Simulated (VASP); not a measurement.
Runs of VASP 6.6.1 on Mg2SO. Symmetry: P3m1, No. 156, trigonal system. Conventional cell: a = 3.627 Å, b = 3.627 Å, c = 5.923 Å, α = 90.00°, β = 90.00°, γ = 120.00°. Within 2.6 Å of O (site symmetry 3m) lie 4 Mg at 1.95 to 2.15 Å. Within 3.1 Å of S (site symmetry 3m) lie 4 Mg at 2.33 to 2.45 Å. Mg (site symmetry 3m) has 1 O at 1.95 Å and 3 S at 2.33 Å within 2.6 Å. Within 2.8 Å of Mg (site symmetry 3m) lie 3 O at 2.15 Å and 1 S at 2.45 Å. 

| level | potentials or basis | k mesh | cutoff (eV) | gap on the mesh (eV) | pressure (GPa) | largest force (eV/Å) |
| --- | --- | --- | --- | --- | --- | --- |
| PBE | VASP PAW PBE potentials, release 64 (O, S, Mg) | 6 × 6 × 2 | 600 | 1.58 | 1.6 | 0.13 |
| PBE | VASP PAW PBE potentials, release 64 (O, S, Mg) | 6 × 6 × 4 | 600 | 1.58 | 1.6 | 0.13 |
| HSE06 | VASP PAW PBE potentials, release 64 (O, S, Mg) | 6 × 6 × 2 | 520 | 2.64 | -0.3 | 0.02 |
| r2SCAN | VASP PAW PBE potentials, release 64 (O, S, Mg) | 6 × 6 × 2 | 660 | (b) | -0.4 | 0.01 |
| LDA | VASP PAW LDA potentials, release 64 (O, S, Mg) | 6 × 6 × 2 | 600 | 1.36 | (a) | 0.06 |

Alike in all rows: no spin polarisation; cell a = 3.627, b = 3.627, c = 5.923 Å, angles 90.0, 90.0, 120.0°, 4 atoms; smearing gaussian 0.01 eV.

Question: Estimate the missing entries.

Answer: (a) -3.4; (b) 2.13.

Caveats: some runs use coarse meshes; the PAW data sets were made with another functional, which shifts forces and pressure a little (at least some runs).

Wall times with 4 atoms in the input: LDA single point, 8.8 s; PBE single point (2 runs), 10 to 14 s each; r2SCAN single point, 39 s; HSE06 single point, 7.5 min. They ran on one MPI rank of Intel Xeon 6975P-C (Granite Rapids). Launch command: `mpirun -np 1 vasp_std > vasp.out`. Each time covers all that its run computed. The hosts were shared with other jobs.
